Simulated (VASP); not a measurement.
The system is Sr2TeS.

```
CELL_PARAMETERS angstrom
2.24653 1.29703 7.40094
-2.24653 1.29703 7.40094
0.00000 -2.59407 7.40094
ATOMIC_POSITIONS crystal
S 0.00000 0.00000 0.00000
Te 0.50000 0.50000 0.50000
Sr 0.25778 0.25778 0.25778
Sr 0.74222 0.74222 0.74222
```

Base run:

```yaml
Program: VASP 6.6.1
Functional: PBE
Potentials_or_basis: VASP PAW PBE potentials, release 64 (S, Te, Sr_sv)
Cutoff: 500 eV
k_mesh: 4 × 4 × 4
Occupations: fermi-dirac, width 0.05 eV
Spin: no spin polarisation
```

Its results: band gap on the k mesh 1.67 eV (least direct gap 2.30 eV); pressure 0.4 GPa; largest force 0.010 eV/Å.

Q: The run is repeated on the same cell with these changes: k mesh from 4 × 4 × 4 to 2 × 2 × 2; occupations from fermi-dirac, width 0.05 eV to gaussian, width 0.01 eV. What comes out?

A: Band gap on the k mesh 1.62 eV (least direct gap 2.25 eV); pressure 1.3 GPa; largest force 0.027 eV/Å.

Caveats: some runs use coarse meshes; spin-orbit coupling is left out, which moves the levels of the heavy elements.

A k mesh can miss the band edges.

Timing: of two timed runs behind this (PBE single point; inputs of 4 atoms), the shorter took 75 s of wall time and the longer 1.9 min, on one MPI rank of Intel Xeon 8481C. Launch command: `mpirun -np 1 vasp_std > vasp.out`. The hosts were shared with other jobs, which can slow a run.
